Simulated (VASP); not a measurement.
# SbPt (P-1) in VASP: electric field gradients with LDA

Aim: the electric field gradients of SbPt with LDA.

Everything below comes from runs of VASP 6.6.1. Logs are shortened: lines on timing, memory, paths and dates and some standing lists are left out, and cuts for length are marked.

**1. The cell of the first run**

The typed cell holds 4 atoms: a = 4.130 Å, b = 4.166 Å, c = 5.473 Å, α = 90.41°, β = 91.14°, γ = 120.85°.

**2. Electric field gradients, LDA (equal xy, yz and zx shear strains of -2 %)**

Contents of INCAR:

```
  ALGO = Normal
  EDIFF = 1E-8
  ENCUT = 400
  GGA_COMPAT = F
  ISIF = 2
  ISMEAR = -1
  LASPH = T
  LCHARG = F
  LEFG = T
  LREAL = F
  LWAVE = F
  NBANDS = 23
  NELM = 120
  PREC = Accurate
  SIGMA = 0.08
```

Contents of KPOINTS:

```
k-points
0
Gamma
  11 11 8
```

Contents of POSCAR:

```
SbPt
1.0
    4.1299978706     -0.0412999787     -0.0412999787
   -2.1007657660      3.5973330628     -0.0151168414
   -0.0547200000     -0.0547200000      5.4720000000
Sb Pt
2 2
Direct
    0.3333333333      0.6666666667      0.2500000000
    0.6666666667      0.3333333333      0.7500000000
    0.0000000000      0.0000000000      0.0000000000
    0.0000000000      0.0000000000      0.5000000000
```

Potentials or basis: VASP PAW LDA potentials, release 64 (Sb, Pt).

Launch:

```
$ cat potpaw_LDA.64/Sb/POTCAR potpaw_LDA.64/Pt/POTCAR > POTCAR
$ mpirun -np 1 vasp_std > vasp.out
```

OUTCAR:

```text
EDIFF = 1E-8
   ENCUT = 400
   ISIF = 2
   ISMEAR = -1
   LASPH = T
   LREAL = F
   NELM = 120
   PREC = Accurate

 ion  position               nearest neighbor table
   1  0.333  0.667  0.250-   4 2.70   3 2.73   3 2.76   3 2.76   4 2.77   4 2.78   2 3.57   2 3.59
                             2 3.63   2 3.66   2 3.66   2 3.67
   2  0.667  0.333  0.750-   4 2.70   3 2.73   3 2.76   3 2.76   4 2.77   4 2.78   1 3.57   1 3.59
                             1 3.63   1 3.66   1 3.66   1 3.67
   3  0.000  0.000  0.000-   1 2.73   2 2.73   4 2.74   4 2.74   2 2.76   1 2.76   2 2.76   1 2.76

   4  0.000  0.000  0.500-   2 2.70   1 2.70   3 2.74   3 2.74   2 2.77   1 2.77   1 2.78   2 2.78

  LATTYP: Found a triclinic cell.
 ALAT       =     4.0946717924
 B/A-ratio  =     1.0087281861
 C/A-ratio  =     1.3365044746
 COS(alpha) =     0.0198960208
 COS(beta)  =     0.0274156886
 COS(gamma) =     0.4869832430

  Lattice vectors:

 A1 = (   2.0292321046,   3.5560330841,  -0.0564168201)
 A2 = (   4.1299978706,  -0.0412999787,  -0.0412999787)
 A3 = (   0.0547200000,   0.0547200000,  -5.4720000000)

Analysis of symmetry for initial positions (statically):
=====================================================================
 Subroutine PRICEL returns:
 Original cell was already a primitive cell.

 Routine SETGRP: Setting up the symmetry group for a
 triclinic supercell.

 Subroutine GETGRP returns: Found  2 space group operations
 (whereof  2 operations were pure point group operations)
 out of a pool of  2 trial point group operations.

The static configuration has the point symmetry S_2 .

Analysis of symmetry for dynamics (positions and initial velocities):
=====================================================================
 Subroutine PRICEL returns:
 Original cell was already a primitive cell.

 Routine SETGRP: Setting up the symmetry group for a
 triclinic supercell.

 Subroutine GETGRP returns: Found  2 space group operations
 (whereof  2 operations were pure point group operations)
 out of a pool of  2 trial point group operations.

The dynamic configuration has the point symmetry S_2 .

 Subroutine INISYM returns: Found  2 space group operations
 (whereof  2 operations are pure point group operations),
 and found     1 'primitive' translations

[... 143 lines left out ...]
  energy without entropy =      -26.30128779  energy(sigma->0) =      -26.32201488

 E-fermi :  10.0998     XC(G=0): -11.6602

 val. band max:       10.0995007626   @ k =   0.1818   0.0909   0.1250
 cond. band min:      10.1030766920   @ k =  -0.3636  -0.1818   0.2500
 fundamental gap:      0.0035759294
 Fermi energy:        10.0997503997

 k-point     1 :       0.0000    0.0000    0.0000
  band No.  band energies     occupation
      1      -2.8838      2.00000
      2       1.0468      2.00000
      3       3.0491      2.00000
      4       4.0319      2.00000
      5       4.0462      2.00000
      6       4.1210      2.00000
[... 613 lines left out ...]
     22      17.0336      0.00000
     23      18.1225      0.00000

 [... further k-points ...]

------------------------ aborting loop because EDIFF is reached ----------------------------------------

  FORCE on cell =-STRESS in cart. coord.  units (eV):
  Direction    XX          YY          ZZ          XY          YZ          ZX
  --------------------------------------------------------------------------------------
  -------------------------------------------------------------------------------------
  Total        0.3813086      0.3488001     -0.2577145      0.5794723      0.3644787      0.3669593
  in kB        7.5603509      6.9157924     -5.1098034     11.4894198      7.2266578      7.2758417
  external PRESSURE =       3.1221133 kB  Pullay stress =       0.0000000 kB

 VOLUME and BASIS-vectors are now :
 -----------------------------------------------------------------------------
  energy-cutoff  :      400.00
  volume of cell :       80.81
      direct lattice vectors                 reciprocal lattice vectors
     4.129997871 -0.041299979 -0.041299979     0.243592150  0.142268834  0.003858610
    -2.100765766  3.597333063 -0.015116841     0.002824698  0.279645146  0.002824698
    -0.054720000 -0.054720000  5.472000000     0.001846318  0.001846318  0.182785464

 POSITION                                       TOTAL-FORCE (eV/Angst)
 -----------------------------------------------------------------------------------
     -0.03752      2.37078      1.34416        -0.154327     -0.005917     -0.014492
      2.01204      1.13054      4.07143         0.154327      0.005917      0.014492
      0.00000      0.00000      0.00000        -0.000000     -0.000000     -0.000000
     -0.02736     -0.02736      2.73600         0.000000      0.000000      0.000000
 -----------------------------------------------------------------------------------
    total drift:                               -0.000000      0.000000     -0.000000

  FREE ENERGIE OF THE ION-ELECTRON SYSTEM (eV)
  ---------------------------------------------------
  free  energy   TOTEN  =       -26.3427419755 eV

  energy  without entropy=      -26.3012877923  energy(sigma->0) =      -26.32201488

 Electric field gradients (V/A^2)
---------------------------------------------------------------------
 ion       V_xx      V_yy      V_zz      V_xy      V_xz      V_yz
---------------------------------------------------------------------
   1     -10.653    -9.859    20.512   -11.162   -21.002   -20.990
   2     -10.653    -9.859    20.512   -11.162   -21.002   -20.990
   3      78.130    42.725  -120.854    11.707    -2.054   -12.399
   4      41.372    79.003  -120.375   -24.836   -23.211   -12.775
---------------------------------------------------------------------

 Electric field gradients after diagonalization (V/A^2)
 (convention: |V_zz| > |V_xx| > |V_yy|)
----------------------------------------------------------------------
 ion       V_xx      V_yy      V_zz     asymmetry (V_yy - V_xx)/ V_zz
----------------------------------------------------------------------
   1      35.896     0.908   -36.805       0.951
   2      35.896     0.908   -36.805       0.951
   3      81.804    39.991  -121.796       0.343
   4      91.352    33.580  -124.932       0.462
----------------------------------------------------------------------

           NMR quadrupolar parameters

 Cq : quadrupolar parameter    Cq=e*Q*V_zz/h
 eta: asymmetry parameters     (V_yy - V_xx)/ V_zz
 Q  : nuclear electric quadrupole moment in mb (millibarn)
----------------------------------------------------------------------
 ion       Cq(MHz)       eta       Q (mb)
----------------------------------------------------------------------
   1      -0.089       0.951       1.000
   2      -0.089       0.951       1.000
   3      -0.295       0.343       1.000
   4      -0.302       0.462       1.000
----------------------------------------------------------------------
```

Wall time 5.7 min (1 thread of Intel Xeon 8259CL, shared host); peak memory 0.59 GiB.

Results:

```
Free energy                             : -26.3427 eV
Pressure                                : 0.3 GPa
Largest force                           : 0.155 eV/Å
Band gap on the k mesh                  : zero (bands 15 and 16 overlap by 3.77 eV)
Largest electric field gradient by atom : Sb -36.8; Pt -121.8, -124.9 V/Å²
```

Forces in eV/Å, atoms in the order of the input:
```
Sb  -0.154 -0.006 -0.014
Sb   0.154  0.006  0.014
Pt   0.000  0.000  0.000
Pt   0.000  0.000  0.000
```

Stress tensor (GPa, compression positive):
```
 0.76  1.15  0.73
 1.15  0.69  0.72
 0.73  0.72 -0.51
```

Electric field gradients, principal values (V/Å²):
```tsv
atom	least	middle	greatest (by size)
1 Sb	0.908	35.896	-36.805
2 Sb	0.908	35.896	-36.805
3 Pt	39.991	81.804	-121.796
4 Pt	33.580	91.352	-124.932
```

Caveat: the cell differs from its parent crystal (equal xy, yz and zx shear strains of -2 %); without QUAD_EFG the Cq values of the log hold for a quadrupole moment of 1 mb, not for the nuclei; spin-orbit coupling is left out, which moves the levels of the heavy elements.
